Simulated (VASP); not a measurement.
# Mg2Si (Fm-3m) in VASP: elastic constants with LDA

Aim: the elastic constants of Mg2Si with LDA.

Everything below comes from runs of VASP 6.6.1. Logs are shortened: lines on timing, memory, paths and dates and some standing lists are left out, and cuts for length are marked.

## 1. The cell of the first run

Symmetry: Fm-3m, No. 225, cubic system. The conventional cell has a = 6.226 Å, b = 6.226 Å, c = 6.226 Å, α = 90.00°, β = 90.00°, γ = 90.00°. Mg (site symmetry -43m) has 4 Si at 2.70 Å and 6 Mg at 3.11 Å within 3.6 Å. Si (site symmetry m-3m) has 8 Mg at 2.70 Å within 3.6 Å.

## 2. Elastic constants, LDA

INCAR reads:

```
SYSTEM = Mg2Si
ALGO = Normal ; EDIFF = 1E-8
ENCUT = 600 ; GGA_COMPAT = .False.
IBRION = 6 ; ISIF = 3
ISMEAR = -1 ; LASPH = .True.
LCHARG = .False. ; LREAL = .False.
LWAVE = .False. ; NELM = 120
NFREE = 2 ; NSW = 1
POTIM = 0.015 ; PREC = Accurate
SIGMA = 0.1
```

KPOINTS reads:

```
k-points
0
Gamma
  12 12 12
  0 0 0
```

POSCAR reads:

```
Mg2Si
1.0
    0.0000000000      3.1129542409      3.1129542409
    3.1129542409      0.0000000000      3.1129542409
    3.1129542409      3.1129542409      0.0000000000
Mg Si
2 1
Direct
    0.2500000000      0.2500000000      0.2500000000
    0.7500000000      0.7500000000      0.7500000000
    0.0000000000      0.0000000000      0.0000000000
```

Potentials or basis: VASP PAW LDA potentials, release 64 (Mg, Si).

Launch:

```console
> cat potpaw_LDA.64/Mg/POTCAR potpaw_LDA.64/Si/POTCAR > POTCAR
> mpirun -np 1 vasp_std > vasp.out
```

OUTCAR:

```text
SYSTEM = Mg2Si
   EDIFF = 1E-8
   ENCUT = 600
   IBRION = 6
   ISIF = 3
   ISMEAR = -1
   LASPH = .True.
   LREAL = .False.
   NELM = 120
   NFREE = 2
   NSW = 1
   POTIM = 0.015
   PREC = Accurate

 ion  position               nearest neighbor table
   1  0.250  0.250  0.250-   3 2.70   3 2.70   3 2.70   3 2.70   2 3.11   2 3.11   2 3.11   2 3.11
                             2 3.11   2 3.11
   2  0.750  0.750  0.750-   3 2.70   3 2.70   3 2.70   3 2.70   1 3.11   1 3.11   1 3.11   1 3.11
                             1 3.11   1 3.11
   3  0.000  0.000  0.000-   2 2.70   2 2.70   2 2.70   1 2.70   2 2.70   1 2.70   1 2.70   1 2.70

  LATTYP: Found a face centered cubic cell.
 ALAT       =     6.2259084818

  Lattice vectors:

 A1 = (   0.0000000000,   3.1129542409,   3.1129542409)
 A2 = (   3.1129542409,   0.0000000000,   3.1129542409)
 A3 = (   3.1129542409,   3.1129542409,   0.0000000000)

Analysis of symmetry for initial positions (statically):
=====================================================================
 Subroutine PRICEL returns:
 Original cell was already a primitive cell.

 Routine SETGRP: Setting up the symmetry group for a
 face centered cubic supercell.

 Subroutine GETGRP returns: Found 48 space group operations
 (whereof 48 operations were pure point group operations)
 out of a pool of 48 trial point group operations.

The static configuration has the point symmetry O_h .

Analysis of symmetry for dynamics (positions and initial velocities):
=====================================================================
 Subroutine PRICEL returns:
 Original cell was already a primitive cell.

 Routine SETGRP: Setting up the symmetry group for a
 face centered cubic supercell.

 Subroutine GETGRP returns: Found 48 space group operations
 (whereof 48 operations were pure point group operations)
 out of a pool of 48 trial point group operations.

The dynamic configuration has the point symmetry O_h .

 Subroutine INISYM returns: Found 48 space group operations
 (whereof 48 operations are pure point group operations),
 and found     1 'primitive' translations

----------------------------------------------------------------------------------------

                                     Primitive cell

  volume of cell :      60.3321

  direct lattice vectors                    reciprocal lattice vectors
     0.000000000  3.112954241  3.112954241    -0.160619129  0.160619129  0.160619129
     3.112954241  0.000000000  3.112954241     0.160619129 -0.160619129  0.160619129
     3.112954241  3.112954241  0.000000000     0.160619129  0.160619129 -0.160619129

  length of vectors
     4.402382107  4.402382107  4.402382107     0.278200493  0.278200493  0.278200493

  position of ions in fractional coordinates (direct lattice)
     0.250000000  0.250000000  0.250000000
     0.750000000  0.750000000  0.750000000
     0.000000000  0.000000000  0.000000000

  ion indices of the primitive-cell ions
   primitive index   ion index
                 1           1
                 2           2
                 3           3

----------------------------------------------------------------------------------------

 KPOINTS: k-points

Automatic generation of k-mesh.
 Grid dimensions read from file:
 generate k-points for:   12   12   12

 Generating k-lattice:

  Cartesian coordinates                     Fractional coordinates (reciprocal lattice)
    -0.013384927  0.013384927  0.013384927     0.083333333  0.000000000  0.000000000
     0.013384927 -0.013384927  0.013384927     0.000000000  0.083333333  0.000000000
     0.013384927  0.013384927 -0.013384927     0.000000000  0.000000000  0.083333333

  Length of vectors
     0.023183374  0.023183374  0.023183374

  Shift w.r.t. Gamma in fractional coordinates (k-lattice)
     0.000000000  0.000000000  0.000000000

 Subroutine IBZKPT returns following result:
 ===========================================

 Found     72 irreducible k-points:

 Following reciprocal coordinates:
            Coordinates               Weight
  0.000000  0.000000  0.000000      1.000000
  0.083333  0.000000  0.000000      8.000000
  0.166667  0.000000  0.000000      8.000000
  0.250000  0.000000  0.000000      8.000000
  0.333333  0.000000  0.000000      8.000000
[... 61 lines left out ...]
  Thomas-Fermi vector in A             =   1.948266
   LORBIT       =      0    0 simple, 1 ext, 2 COOP (PROOUT), +10 PAW based schemes
   GGA     = CA    functional components
   LHFCALC =     F    Hartree Fock is set to
   AEXX    =    0.0000 exact exchange contribution
   IVDW    =     0    specifies the selected vdW correction
   LEPSILON=     F    determine dielectric tensor
   LRPA    =     F    only Hartree local field effects (RPA)
 finite differences with symmetry
 non-spin polarized calculation
  energy-cutoff  :      600.00
  volume of cell :       60.33
 maximum number of plane-waves:      2044
   NGX = 17   NGY = 17   NGZ = 17

--------------------------------------- Ionic step        1  -------------------------------------------

 number of electron       8.0000000 magnetization

 Free energy of the ion-electron system (eV)
  ---------------------------------------------------
  ext. energy  EPLUGINS =         0.00000000
  ---------------------------------------------------
  free energy    TOTEN  =       -10.13423153 eV

  energy without entropy =      -10.12825401  energy(sigma->0) =      -10.13124277

------------------------ aborting loop because EDIFF is reached ----------------------------------------

  FORCE on cell =-STRESS in cart. coord.  units (eV):
  Direction    XX          YY          ZZ          XY          YZ          ZX
  --------------------------------------------------------------------------------------
  -------------------------------------------------------------------------------------
  Total        0.2679047      0.2679047      0.2679047     -0.0000000     -0.0000000      0.0000000
  in kB        7.1144723      7.1144723      7.1144723     -0.0000000     -0.0000000      0.0000000
  external PRESSURE =       7.1144723 kB  Pullay stress =       0.0000000 kB
[... 92 lines left out ...]
  FREE ENERGIE OF THE ION-ELECTRON SYSTEM (eV)
  ---------------------------------------------------
  free  energy   TOTEN  =       -10.1247032641 eV

  energy  without entropy=      -10.1185415344  energy(sigma->0) =      -10.12162240

[... ionic steps 4 to 14 ...]

--------------------------------------- Ionic step       15  -------------------------------------------

 number of electron       8.0000000 magnetization

------------------------ aborting loop because EDIFF is reached ----------------------------------------
[... 69 lines left out ...]
--------------------------------------- Ionic step       17  -------------------------------------------

 number of electron       8.0000000 magnetization

 Free energy of the ion-electron system (eV)
  ---------------------------------------------------
  ext. energy  EPLUGINS =         0.00000000
  ---------------------------------------------------
  free energy    TOTEN  =       -10.13358216 eV

  energy without entropy =      -10.12760410  energy(sigma->0) =      -10.13059313

 E-fermi :   3.9714     XC(G=0):  -9.1908

 val. band max:        3.9540921148   @ k =   0.0000   0.5000   0.5000
 cond. band min:       4.1376183864   @ k =   0.5000   0.4167   0.0000
 fundamental gap:      0.1835262716
 Fermi energy:         3.9714008953

 k-point     1 :       0.0000    0.0000    0.0000
  band No.  band energies     occupation
      1      -5.5244      2.00000
      2       3.8572      1.51612
      3       3.8572      1.51612
      4       3.8577      1.51444
      5       5.9649      0.00000
      6       6.4510      0.00000
      7       6.4512      0.00000
      8       6.4512      0.00000
[... 243 lines left out ...]
 k-point    24 :      -0.4167    0.1667    0.0000
  band No.  band energies     occupation
      1      -3.8359      2.00000
      2      -0.8361      2.00000
      3       1.6745      2.00000
      4       2.8160      1.99998
      5       5.4637      0.00000
      6       7.0249      0.00000
      7       7.2432      0.00000
      8       9.5779      0.00000

 [... further k-points ...]

------------------------ aborting loop because EDIFF is reached ----------------------------------------

  FORCE on cell =-STRESS in cart. coord.  units (eV):
  Direction    XX          YY          ZZ          XY          YZ          ZX
  --------------------------------------------------------------------------------------
  -------------------------------------------------------------------------------------
  Total        0.2685680      0.2701350      0.2701350      0.0000000      0.0000000      0.0000000
  in kB        7.1320869      7.1737006      7.1737006      0.0000000      0.0000000      0.0000000
  external PRESSURE =       7.1598294 kB  Pullay stress =       0.0000000 kB
[... 18 lines left out ...]
  FREE ENERGIE OF THE ION-ELECTRON SYSTEM (eV)
  ---------------------------------------------------
  free  energy   TOTEN  =       -10.1335821602 eV

  energy  without entropy=      -10.1276040958  energy(sigma->0) =      -10.13059313

 INTERNAL STRAIN TENSORS FROM STRAINED CELLS
 ============================================

 INTERNAL STRAIN TENSOR FOR ION    1 for displacements in x,y,z  (eV/Angst):
          X           Y           Z          XY          YZ          ZX
  --------------------------------------------------------------------------------
  x    -0.00000     0.00000    -0.00000    -0.00000    -2.40114     0.00000
  y     0.00000     0.00000    -0.00000    -0.00000     0.00000    -2.40151
  z    -0.00000     0.00000    -0.00000    -2.40125     0.00000     0.00000

 INTERNAL STRAIN TENSORS FROM DISPLACED ATOMS
 ============================================

 INTERNAL STRAIN TENSOR FOR ION    1 for displacements in x,y,z  (eV/Angst):
          X           Y           Z          XY          YZ          ZX
  --------------------------------------------------------------------------------
  x     0.00000     0.00000     0.00000     0.00000    -2.38953     0.00000
  y     0.00000    -0.00000     0.00000     0.00000     0.00000    -2.38953
  z     0.00000     0.00000     0.00000    -2.38953     0.00000     0.00000

 INTERNAL STRAIN TENSOR FOR ION    3 for displacements in x,y,z  (eV/Angst):
          X           Y           Z          XY          YZ          ZX
  --------------------------------------------------------------------------------
  x     0.00000     0.00000     0.00000     0.00000     0.00000     0.00000
  y     0.00000     0.00000     0.00000     0.00000     0.00000     0.00000
  z     0.00000     0.00000     0.00000     0.00000     0.00000     0.00000

 Eigenvectors and eigenvalues of the dynamical matrix
 ----------------------------------------------------

   1 f  =    8.900143 THz    55.921248 2PiTHz  296.876817 cm-1    36.808018 meV
             X         Y         Z           dx          dy          dz
      1.556477  1.556477  1.556477    -0.079019   -0.144431   -0.394967
      4.669431  4.669431  4.669431    -0.079019   -0.144431   -0.394967
      0.000000  0.000000  0.000000     0.147013    0.268712    0.734830
[... 43 lines left out ...]
   9 f/i=    0.000143 THz     0.000898 2PiTHz    0.004765 cm-1     0.000591 meV
             X         Y         Z           dx          dy          dz
      1.556477  1.556477  1.556477    -0.003873   -0.149661   -0.542663
      4.669431  4.669431  4.669431    -0.003873   -0.149661   -0.542663
      0.000000  0.000000  0.000000    -0.004163   -0.160884   -0.583357

--------------------------------------------------------------------------------------------------------

 ELASTIC MODULI CONTR FROM IONIC RELAXATION (kBar)
 Direction    XX          YY          ZZ          XY          YZ          ZX
 --------------------------------------------------------------------------------
 XX          -0.0000     -0.0000      0.0000      0.0000      0.0000     -0.0000
 YY          -0.0000     -0.0000      0.0000     -0.0000      0.0000     -0.0000
 ZZ           0.0000      0.0000      0.0000      0.0000      0.0000      0.0000
 XY           0.0000     -0.0000      0.0000    -47.2814     -0.0000     -0.0000
 YZ           0.0000      0.0000      0.0000     -0.0000    -47.2814      0.0000
 ZX          -0.0000     -0.0000      0.0000     -0.0000      0.0000    -47.2814
 --------------------------------------------------------------------------------

 TOTAL ELASTIC MODULI (kBar)
 Direction    XX          YY          ZZ          XY          YZ          ZX
 --------------------------------------------------------------------------------
 XX        1268.0659    300.0046    300.0046     -0.0000     -0.0000      0.0000
 YY         300.0046   1268.0659    300.0046     -0.0000      0.0000      0.0000
 ZZ         300.0046    300.0046   1268.0659     -0.0000      0.0000     -0.0000
 XY          -0.0000     -0.0000     -0.0000    481.5346     -0.0000     -0.0000
 YZ          -0.0000      0.0000      0.0000     -0.0000    481.5346      0.0000
 ZX           0.0000      0.0000     -0.0000     -0.0000      0.0000    481.5346
 --------------------------------------------------------------------------------
```

Wall time 11 min (1 thread of Intel Xeon 6975P-C (Granite Rapids), shared host); peak memory 0.62 GiB.

Results:

- Elastic constants C11, C12, C44: 128, 31, 48 GPa
- Voigt bulk modulus: 63 GPa
- Highest phonon frequency at Γ: 297 cm⁻¹

Phonon frequencies in cm⁻¹ (negative: imaginary):
| q point | frequencies |
| --- | --- |
| (0.000, 0.000, 0.000) | 0 0 0 268 268 268 297 297 297 |

Elastic tensor in Voigt notation (GPa, in the Cartesian axes of the cell as first typed):
```
128  31  31   0   0   0
 31 128  31   0   0   0
 31  31 128   0   0   0
  0   0   0  48   0   0
  0   0   0   0  48   0
  0   0   0   0   0  48
```

Clamped-ion elastic tensor (GPa):
```
128  31  31   0   0   0
 31 128  31   0   0   0
 31  31 128   0   0   0
  0   0   0  53   0   0
  0   0   0   0  53   0
  0   0   0   0   0  53
```

On the elastic constants: the cell is under a pressure of 0.71 GPa, the mean of the first three numbers on the first "in kB" line of OUTCAR. By the convention of its IBRION = 6 tables, VASP leaves the pressure out of the nine constants of the upper-left block (C11, C12, …, C33). The slopes of stress against strain, which give the moduli and decide stability, include it. So 0.71 GPa was added to those nine, and the others, such as C44, are unchanged. That makes C11 128 GPa in place of 127, and the Voigt bulk modulus 63 GPa in place of 62. The table in the OUTCAR excerpt is as VASP printed it.
